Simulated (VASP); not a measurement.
The system is AgI.

```
CELL_PARAMETERS angstrom
4.68587 0.00000 0.00000
-2.34293 4.05808 0.00000
0.00000 0.00000 7.66443
ATOMIC_POSITIONS crystal
Ag 0.66667 0.33333 0.62766
Ag 0.33333 0.66667 0.12766
I 0.66667 0.33333 0.00234
I 0.33333 0.66667 0.50234
```

```yaml
Program: VASP 6.6.1
Task: relaxation of cell and atoms
Functional: r2SCAN
Potentials_or_basis: VASP PAW PBE potentials, release 64 (Ag, I)
Cutoff: 550 eV
k_mesh: 6 × 6 × 4
Occupations: fermi-dirac, width 0.02 eV
Spin: no spin polarisation
```

At the start: pressure -0.8 GPa; volume 36.44 Å³/atom.

Task: How do energy, volume and symmetry change on relaxing?

Result: Over 3 steps the energy falls by 2.4 meV/atom and the volume is 35.45 Å³/atom (-2.7 %); space group P6_3mc (No. 186, to 0.1 Å) before and after.

Step by step:
| step | energy change (eV) | largest force (eV/Å) | pressure (GPa) | volume (Å³) |
| --- | --- | --- | --- | --- |
| 1 | 0.0000 | 0.0020 | -0.75 | 145.74 |
| 2 | -0.0095 | 0.0013 | -0.08 | 142.18 |
| 3 | -0.0096 | 0.0010 | 0.00 | 141.79 |

Final structure:
```yaml
crystal:
  lattice:
    - [4.64364, 0.00000, 0.00000]
    - [-2.32182, 4.02151, 0.00000]
    - [0.00000, 0.00000, 7.59291]
  atoms:
    - { symbol: Ag, position: [0.66667, 0.33333, 0.62764] }
    - { symbol: Ag, position: [0.33333, 0.66667, 0.12764] }
    - { symbol: I, position: [0.66667, 0.33333, 0.00236] }
    - { symbol: I, position: [0.33333, 0.66667, 0.50236] }
```

Caveat: the PAW data sets were made with another functional, which shifts forces and pressure a little.

Time and hardware: the r2SCAN cell relaxation behind this (4 atoms in its input) took 16 min of wall time on one MPI rank of virtual AMD Turin. The command was `mpirun -np 1 vasp_std > vasp.out`. The host was shared, so the time is rough.
